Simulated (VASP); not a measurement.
A run of VASP 6.6.1 is set up as follows.

INCAR

```
SYSTEM = TiC
ALGO = Normal
EDIFF = 1E-7
EDIFFG = -0.05
ENCUT = 600
GGA = PS
GGA_COMPAT = .FALSE.
IBRION = 2
ISIF = 3
ISMEAR = -1
LASPH = .TRUE.
LCHARG = .FALSE.
LREAL = .FALSE.
LWAVE = .FALSE.
NELM = 120
NELMIN = 4
NSW = 80
PREC = Accurate
SIGMA = 0.15
```

Contents of KPOINTS:

```
k-points
0
G
  12 12 12
  0 0 0
```

Contents of POSCAR:

```
TiC
1.0
    0.0000000000      2.1593000000      2.1593000000
    2.1593000000      0.0000000000      2.1593000000
    2.1593000000      2.1593000000      0.0000000000
Ti C
1 1
Direct
    0.0000000000      0.0000000000      0.0000000000
    0.5000000000      0.5000000000      0.5000000000
```

Potentials or basis: VASP PAW PBE potentials, release 64 (Ti_sv, C).

Command:

```bash
$ cat potpaw_PBE.64/Ti_sv/POTCAR potpaw_PBE.64/C/POTCAR > POTCAR
$ mpirun -np 1 vasp_std > vasp.out
```

Question: Estimate the relaxed cell.

Answer: a = 3.037 Å, b = 3.037 Å, c = 3.037 Å, α = 60.00°, β = 60.00°, γ = 60.00°.

Question: Predict the space group after relaxing (to 0.1 Å).

Answer: Fm-3m (No. 225).

Question: Estimate the relaxed volume.

Answer: 9.90 Å³/atom.

Final structure:
```
Ti C
1.0
     0.00000    2.14730    2.14730
     2.14730    0.00000    2.14730
     2.14730    2.14730    0.00000
Ti C
1 1
Direct
  0.00000 0.00000 0.00000
  0.50000 0.50000 0.50000
```

Caveat: the PAW data sets were made with another functional, which shifts forces and pressure a little.

Run time: the PBEsol cell relaxation behind this (2 atoms in its input) took 40 s (wall time) on one MPI rank of Intel Xeon 8481C. The host was shared with other jobs, which can slow a run.
